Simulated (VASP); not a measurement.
# Na9Se4 (a cell with a defect) in VASP: single point with PBE

Aim: the single point of Na9Se4 (a cell with a defect) with PBE.

Program: VASP 6.6.1. These are calculated values, not measurements. Logs are shortened: lines on timing, memory, paths and dates and some standing lists are left out, and cuts for length are marked.

## (1) The cell of the first run

The cell holds a defect, 13 atoms: a = 6.809 Å, b = 6.809 Å, c = 6.809 Å, α = 90.00°, β = 90.00°, γ = 90.00°.

## (2) Single point, PBE, collinear spin

INCAR reads:

```
ALGO = Normal
EDIFF = 1E-6
ENCUT = 400
GGA = PE
GGA_COMPAT = False
ISIF = 2
ISMEAR = -1
ISPIN = 2
LASPH = True
LCHARG = False
LORBIT = 11
LREAL = False
LWAVE = False
MAGMOM = 0 0 0 0 0 0 0 0 1 0 0 0 0
NBANDS = 60
NELM = 200
PREC = Accurate
SIGMA = 0.05
```

KPOINTS reads:

```
k-points
0
Gamma
  1 1 1
```

POSCAR reads:

```
Na9Se4
1.0
    6.8090000000      0.0000000000      0.0000000000
    0.0000000000      6.8090000000      0.0000000000
    0.0000000000      0.0000000000      6.8090000000
Na Se
9 4
Direct
    0.2569834043      0.2097517991      0.0843148774
    0.7894845058      0.7368482890      0.6884711411
    0.8280511088      1.0978117198      0.2847701571
    0.1847701571      0.1138786900      0.6576589808
    0.7008958731      0.2049787047      0.7285798208
    0.4543104714      0.9145836393      0.1304743722
    0.2088412395      0.6135849611      0.7141724189
    0.4769129094      0.4679101190      0.3819209869
   -0.0962549567      0.5819356734      0.1085034513
    0.0465413423     -0.0390953150     -0.0161991482
    0.5364370686      0.5699221618      0.0003084153
    0.4733294169     -0.1096489940      0.5966221178
   -0.0010133647      0.4017623733      0.4813922749
```

Potentials or basis: VASP PAW PBE potentials, release 64 (Na_pv, Se).

Command:

```
$ cat potpaw_PBE.64/Na_pv/POTCAR potpaw_PBE.64/Se/POTCAR > POTCAR
$ mpirun -np 1 vasp_gam > vasp.out
```

OUTCAR:

```text
EDIFF = 1E-6
   ENCUT = 400
   GGA = PE
   ISIF = 2
   ISMEAR = -1
   ISPIN = 2
   LASPH = True
   LORBIT = 11
   LREAL = False
   NELM = 200
   PREC = Accurate

 ion  position               nearest neighbor table
   1  0.257  0.210  0.084-  10 2.32   6 2.44
   2  0.789  0.737  0.688-  12 2.47
   3  0.828  0.098  0.285-  10 2.70  13 2.73
   4  0.185  0.114  0.658-  12 2.52  13 2.62  10 2.63
   5  0.701  0.205  0.729-  12 2.79
   6  0.454  0.915  0.130-   1 2.44  11 2.57
   7  0.209  0.614  0.714-  13 2.58  12 2.73
   8  0.477  0.468  0.382-  11 2.72
   9  0.904  0.582  0.109-  11 2.61
  10  0.047  0.961  0.984-   1 2.32   4 2.63   3 2.70
  11  0.536  0.570  0.000-   6 2.57   9 2.61   8 2.72
  12  0.473  0.890  0.597-   2 2.47   4 2.52   7 2.73   5 2.79
  13  0.999  0.402  0.481-   7 2.58   4 2.62   3 2.73

  LATTYP: Found a simple cubic cell.
 ALAT       =     6.8090000000

  Lattice vectors:

 A1 = (   6.8090000000,   0.0000000000,   0.0000000000)
 A2 = (   0.0000000000,   6.8090000000,   0.0000000000)
 A3 = (   0.0000000000,   0.0000000000,   6.8090000000)

Analysis of symmetry for initial positions (statically):
=====================================================================
 Subroutine PRICEL returns:
 Original cell was already a primitive cell.

 Routine SETGRP: Setting up the symmetry group for a
 simple cubic supercell.

 Subroutine GETGRP returns: Found  1 space group operations
 (whereof  1 operations were pure point group operations)
 out of a pool of 48 trial point group operations.

The static configuration has the point symmetry C_1 .

Analysis of symmetry for dynamics (positions and initial velocities):
=====================================================================
 Subroutine PRICEL returns:
 Original cell was already a primitive cell.

 Routine SETGRP: Setting up the symmetry group for a
 simple cubic supercell.

 Subroutine GETGRP returns: Found  1 space group operations
 (whereof  1 operations were pure point group operations)
 out of a pool of 48 trial point group operations.

The dynamic configuration has the point symmetry C_1 .

Analysis of structural, dynamic, and magnetic symmetry:
=====================================================================
 Subroutine PRICEL returns:
 Original cell was already a primitive cell.

 Routine SETGRP: Setting up the symmetry group for a
 simple cubic supercell.

 Subroutine GETGRP returns: Found  1 space group operations
 (whereof  1 operations were pure point group operations)
 out of a pool of 48 trial point group operations.

The overall configuration has the point symmetry C_1 .

 Subroutine INISYM returns: Found  1 space group operations
 (whereof  1 operations are pure point group operations),
 and found     1 'primitive' translations

----------------------------------------------------------------------------------------

                                     Primitive cell

  volume of cell :     315.6821

  direct lattice vectors                    reciprocal lattice vectors
     6.809000000  0.000000000  0.000000000     0.146864444  0.000000000  0.000000000
     0.000000000  6.809000000  0.000000000     0.000000000  0.146864444  0.000000000
     0.000000000  0.000000000  6.809000000     0.000000000  0.000000000  0.146864444

  length of vectors
     6.809000000  6.809000000  6.809000000     0.146864444  0.146864444  0.146864444

  position of ions in fractional coordinates (direct lattice)
     0.256983404  0.209751799  0.084314877
     0.789484506  0.736848289  0.688471141
     0.828051109  0.097811720  0.284770157
     0.184770157  0.113878690  0.657658981
     0.700895873  0.204978705  0.728579821
     0.454310471  0.914583639  0.130474372
     0.208841240  0.613584961  0.714172419
     0.476912909  0.467910119  0.381920987
     0.903745043  0.581935673  0.108503451
     0.046541342  0.960904685  0.983800852
     0.536437069  0.569922162  0.000308415
     0.473329417  0.890351006  0.596622118
     0.998986635  0.401762373  0.481392275

  ion indices of the primitive-cell ions
   primitive index   ion index
                 1           1
                 2           2
                 3           3
                 4           4
                 5           5
                 6           6
                 7           7
                 8           8
                 9           9
                10          10
                11          11
                12          12
                13          13

----------------------------------------------------------------------------------------

 KPOINTS: k-points

Automatic generation of k-mesh.
 Grid dimensions read from file:
 generate k-points for:    1    1    1

 Generating k-lattice:

  Cartesian coordinates                     Fractional coordinates (reciprocal lattice)
     0.146864444  0.000000000  0.000000000     1.000000000  0.000000000  0.000000000
     0.000000000  0.146864444  0.000000000     0.000000000  1.000000000  0.000000000
     0.000000000  0.000000000  0.146864444     0.000000000  0.000000000  1.000000000

  Length of vectors
     0.146864444  0.146864444  0.146864444

  Shift w.r.t. Gamma in fractional coordinates (k-lattice)
     0.000000000  0.000000000  0.000000000

 Subroutine IBZKPT returns following result:
 ===========================================

 Found      1 irreducible k-points:

 Following reciprocal coordinates:
            Coordinates               Weight
  0.000000  0.000000  0.000000      1.000000
   k-points           NKPTS =      1   k-points in BZ     NKDIM =      1   number of bands    NBANDS=     60
   number of dos      NEDOS =    301   number of ions     NIONS =     13
   total plane-waves  NPLWV = 110592
   dimension x,y,z NGX =    48 NGY =   48 NGZ =   48
   dimension x,y,z NGXF=    96 NGYF=   96 NGZF=   96
   ions per type =               9   4
   NGX,Y,Z   is equivalent  to a cutoff of  11.72, 11.72, 11.72 a.u.
   NGXF,Y,Z  is equivalent  to a cutoff of  23.44, 23.44, 23.44 a.u.
 SYSTEM =  unknown system
   PREC   = accura    normal or accurate (medium, high low for compatibility)
   ISTART =      0    job   : 0-new  1-cont  2-samecut
   ICHARG =      2    charge: 1-file 2-atom 10-const
   ISPIN  =      2    spin polarized calculation?
   LNONCOLLINEAR =      F non collinear calculations
   LSORBIT =      F    spin-orbit coupling
   LASPH  =      T    aspherical Exc in radial PAW
   ENCUT  =  400.0 eV  29.40 Ry    5.42 a.u.  11.10 11.10 11.10*2*pi/ulx,y,z
   NELM   =    200;   NELMIN=  2; NELMDL= -5     # of ELM steps
   EDIFF  = 0.1E-05   stopping-criterion for ELM
   LREAL  =      F    real-space projection
   EDIFFG = 0.1E-04   stopping-criterion for IOM
   NSW    =      0    number of steps for IOM
   IBRION =     -1    ionic relax: 0-MD 1-quasi-New 2-CG
   NFREE  =      0    steps in history (QN), initial steepest desc. (CG)
   ISIF   =      2    stress and relaxation
   ISYM   =      2    0-nonsym 1-usesym 2-fastsym
   POTIM  = 0.5000    time-step for ionic-motion
   TEBEG  =    0.0;   TEEND  =   0.0 temperature during run
   PSTRESS=    0.0 pullay stress
   NELECT =      87.0000    total number of electrons
   NUPDOWN=      -1.0000    fix difference up-down
   EMIN   =  10.00;   EMAX   =-10.00  energy-range for DOS
   EFERMI =   0.00;   METHOD = LEGACY
   ISMEAR =    -1;   SIGMA  =   0.05  broadening in eV -4-tet -1-fermi 0-gaus
   EFERMI_NEDOS =   21; number of points for ismear=-14 and -15
   IALGO  =     38    algorithm
   IMIX   =      4    mixing-type and parameters
     AMIX     =   0.40;   BMIX     =  1.00
     AMIX_MAG =   1.60;   BMIX_MAG =  1.00
  volume/ion in A,a.u.               =      24.28       163.87
  Fermi-wavevector in a.u.,A,eV,Ry     =   1.065364  2.013246 15.442611  1.135000
  Thomas-Fermi vector in A             =   2.200913
   LORBIT       =     11    0 simple, 1 ext, 2 COOP (PROOUT), +10 PAW based schemes
   GGA     = PE    functional components
   LHFCALC =     F    Hartree Fock is set to
   AEXX    =    0.0000 exact exchange contribution
   IVDW    =     0    specifies the selected vdW correction
   LEPSILON=     F    determine dielectric tensor
   LRPA    =     F    only Hartree local field effects (RPA)
 spin polarized calculation
  energy-cutoff  :      400.00
  volume of cell :      315.68
 maximum number of plane-waves:      2872
 NGX is ok and might be reduce to    48
   NGX = 23   NGY = 23   NGZ = 23

 number of electron      87.0000011 magnetization       0.9575899

 Free energy of the ion-electron system (eV)
  ---------------------------------------------------
  ext. energy  EPLUGINS =         0.00000000
  ---------------------------------------------------
  free energy    TOTEN  =       -33.29389806 eV

  energy without entropy =      -33.28359536  energy(sigma->0) =      -33.28874671

 E-fermi :   1.6270     XC(G=0):  -7.9381

 val. band max:        1.4354208834   @ k =   0.0000   0.0000   0.0000
 cond. band min:       1.8184900336   @ k =   0.0000   0.0000   0.0000
 fundamental gap:      0.3830691502
 Fermi energy:         1.6270009976

 spin component 1

 k-point     1 :       0.0000    0.0000    0.0000
  band No.  band energies     occupation
      1     -23.1770      1.00000
      2     -23.0404      1.00000
      3     -22.9882      1.00000
      4     -22.7209      1.00000
      5     -22.7063      1.00000
      6     -22.7014      1.00000
[... 47 lines left out ...]
     54       7.5911      0.00000
     55       7.9019      0.00000
 Fermi energy:         1.6270009976

 spin component 2

 k-point     1 :       0.0000    0.0000    0.0000
  band No.  band energies     occupation
      1     -23.1520      1.00000
      2     -23.0221      1.00000
      3     -22.9736      1.00000
      4     -22.6999      1.00000
      5     -22.6857      1.00000
      6     -22.6798      1.00000
[... 47 lines left out ...]
     54       7.7190      0.00000
     55       8.0878      0.00000
 [bands above 55 left out]

------------------------ aborting loop because EDIFF is reached ----------------------------------------

  FORCE on cell =-STRESS in cart. coord.  units (eV):
  Direction    XX          YY          ZZ          XY          YZ          ZX
  --------------------------------------------------------------------------------------
  -------------------------------------------------------------------------------------
  Total       14.1375412     15.3229424      8.6311038     -1.6064811     -1.2390022      2.2494290
  in kB       71.7520749     77.7683256     43.8053261     -8.1533520     -6.2882913     11.4164971
  external PRESSURE =      64.4419089 kB  Pullay stress =       0.0000000 kB

 VOLUME and BASIS-vectors are now :
 -----------------------------------------------------------------------------
  energy-cutoff  :      400.00
  volume of cell :      315.68
      direct lattice vectors                 reciprocal lattice vectors
     6.809000000  0.000000000  0.000000000     0.146864444  0.000000000  0.000000000
     0.000000000  6.809000000  0.000000000     0.000000000  0.146864444  0.000000000
     0.000000000  0.000000000  6.809000000     0.000000000  0.000000000  0.146864444

 POSITION                                       TOTAL-FORCE (eV/Angst)
 -----------------------------------------------------------------------------------
      1.74980      1.42820      0.57410         1.076017      2.777845      0.807086
      5.37560      5.01720      4.68780         0.652133     -0.599825      0.426514
      5.63820      0.66600      1.93900        -0.202098     -0.120940      0.076034
      1.25810      0.77540      4.47800        -0.177359      0.171665     -0.257963
      4.77240      1.39570      4.96090         0.150285      0.263650      0.556709
      3.09340      6.22740      0.88840        -0.059721     -0.576641      0.334175
      1.42200      4.17790      4.86280         0.703507      0.617791      0.840958
      3.24730      3.18600      2.60050         0.023815      0.369141      0.229048
      6.15360      3.96240      0.73880         0.484174      0.163807      0.534979
      0.31690      6.54280      6.69870        -1.807617     -2.048816     -0.864900
      3.65260      3.88060      0.00210        -0.270824     -1.491062     -0.660229
      3.22290      6.06240      4.06240         0.036796      0.511751     -1.300882
      6.80210      2.73560      3.27780        -0.609107     -0.038365     -0.721530
 -----------------------------------------------------------------------------------
    total drift:                                0.000515      0.000086      0.000508

  FREE ENERGIE OF THE ION-ELECTRON SYSTEM (eV)
  ---------------------------------------------------
  free  energy   TOTEN  =       -33.2938980594 eV

  energy  without entropy=      -33.2835953557  energy(sigma->0) =      -33.28874671

 total charge

# of ion       s       p       d       tot
------------------------------------------
    1        0.116   6.010   0.000   6.126
    2        0.084   6.002   0.000   6.086
    3        0.082   5.990   0.000   6.072
    4        0.101   6.019   0.000   6.120
    5        0.071   5.982   0.000   6.053
    6        0.088   5.996   0.000   6.084
    7        0.086   5.999   0.000   6.085
    8        0.067   5.987   0.000   6.053
    9        0.071   5.995   0.000   6.066
   10        1.439   2.521   0.003   3.964
   11        1.448   2.455   0.004   3.907
   12        1.452   2.464   0.004   3.920
   13        1.440   2.483   0.002   3.924
--------------------------------------------------
tot          6.547  63.903   0.013  70.462

 magnetization (x)

# of ion       s       p       d       tot
------------------------------------------
    1        0.021   0.002   0.000   0.024
    2        0.009   0.000   0.000   0.009
    3        0.016   0.002   0.000   0.019
    4        0.005   0.000   0.000   0.006
    5        0.011   0.001   0.000   0.011
    6        0.032   0.004   0.000   0.036
    7        0.014   0.000   0.000   0.014
    8        0.024   0.002   0.000   0.026
    9        0.009   0.000   0.000   0.009
   10        0.020  -0.009   0.000   0.011
   11        0.026   0.012   0.000   0.038
   12        0.021   0.017   0.000   0.038
   13        0.019  -0.011   0.000   0.009
--------------------------------------------------
tot          0.227   0.022   0.001   0.250
```

It took 54 s on 1 thread of Intel Xeon (Emerald Rapids), shared host; peak memory 0.39 GiB.

Results:

```
Free energy                                           : -33.2939 eV
Pressure                                              : 6.4 GPa
Largest force                                         : 3.086 eV/Å
Net moment                                            : 0.96 μB per cell
Site moments                                          : Na +0.02, +0.01, +0.04, +0.03 (each value once); Se +0.01, +0.04 (each value once) μB
Valence electrons inside the program's atomic spheres : Na 6.13, 6.09, 6.07, 6.12, 6.05, 6.08 (each value once); Se 3.96, 3.91, 3.92 (each value once)
```

Forces in eV/Å, atoms in the order of the input:
```
Na   1.076  2.778  0.807
Na   0.652 -0.600  0.427
Na  -0.202 -0.121  0.076
Na  -0.177  0.172 -0.258
Na   0.150  0.264  0.557
Na  -0.060 -0.577  0.334
Na   0.704  0.618  0.841
Na   0.024  0.369  0.229
Na   0.484  0.164  0.535
Se  -1.808 -2.049 -0.865
Se  -0.271 -1.491 -0.660
Se   0.037  0.512 -1.301
Se  -0.609 -0.038 -0.722
```

Stress tensor (GPa, compression positive):
```
 7.18 -0.82  1.14
-0.82  7.78 -0.63
 1.14 -0.63  4.38
```

Levels at points of the mesh, in eV from the Fermi level:
Spin up:
| k point | band 41 | band 42 | band 43 | band 44 | band 45 | band 46 | band 47 | band 48 |
| --- | --- | --- | --- | --- | --- | --- | --- | --- |
| (0.00, 0.00, 0.00) | -1.44 | -1.06 | -0.56 | -0.19 | 1.31 | 1.73 | 1.78 | 2.82 |
Spin down:
```
           k point  band 40  band 41  band 42  band 43  band 44  band 45  band 46  band 47
(0.00, 0.00, 0.00)    -1.48    -1.42    -1.04    -0.53     0.19     1.65     1.90     2.25
```

Caveat: the k points lie up to 0.92 Å⁻¹ apart, too coarse for converged energies, forces and pressures; a moment this small can come from the mesh or the smearing; the atoms stand as in a frame of molecular dynamics.
